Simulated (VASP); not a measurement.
KH2Cl3:

```
CELL_PARAMETERS angstrom
6.41703 0.00000 0.00000
-3.20852 5.55731 0.00000
0.00000 0.00000 3.67210
ATOMIC_POSITIONS crystal
K 0.00000 0.00000 0.00000
H 0.33333 0.66667 0.00000
H 0.66667 0.33333 0.00000
Cl 0.50000 0.00000 0.50000
Cl 0.50000 0.50000 0.50000
Cl 0.00000 0.50000 0.50000
```

The cell was generated, and may not be a known phase.

| Item | Value |
| --- | --- |
| Program | VASP 6.6.1 |
| Task | relaxation of cell and atoms |
| Functional | PBE |
| Potentials or basis | VASP PAW PBE potentials, release 64 (K_sv, H, Cl) |
| Cutoff | 500 eV |
| k mesh | 2 × 2 × 3 |
| Occupations | gaussian, width 0.15 eV |
| Spin | no spin polarisation |

At the start: pressure -3.5 GPa; volume 21.83 Å³/atom.

**Question.** Where does the relaxation end?

**Answer.** Over 4 steps the energy falls by 62.3 meV/atom and the volume is 18.11 Å³/atom (-17.0 %); space group P6/mmm (No. 191, to 0.1 Å) before and after.

Step by step:
```csv
step,energy change (eV),largest force (eV/Å),pressure (GPa),volume (Å³)
1,0.0000,0.0000,-3.51,130.95
2,-0.2236,0.0000,-2.59,122.08
3,-0.3643,0.0000,-0.87,112.40
4,-0.3737,0.0000,0.10,108.68
```

Final structure:
```
K H Cl
1.0
     6.18362    0.00000    0.00000
    -3.09181    5.35517    0.00000
     0.00000    0.00000    3.28211
K H Cl
1 2 3
Direct
  0.00000 0.00000 0.00000
  0.33333 0.66667 0.00000
  0.66667 0.33333 0.00000
  0.50000 0.00000 0.50000
  0.50000 0.50000 0.50000
  0.00000 0.50000 0.50000
```

Caveat: the k points lie up to 0.64 Å⁻¹ apart in the final cell; the volume moved by over 15 % at a fixed basis, so the end points are rough.

Run time: the PBE cell relaxation behind this (6 atoms in its input) took 60 s of wall time on one MPI rank of AMD EPYC 7R43 (Zen 3). Command: `mpirun -np 1 vasp_std > vasp.out`. The host was shared with other jobs, which can slow a run.
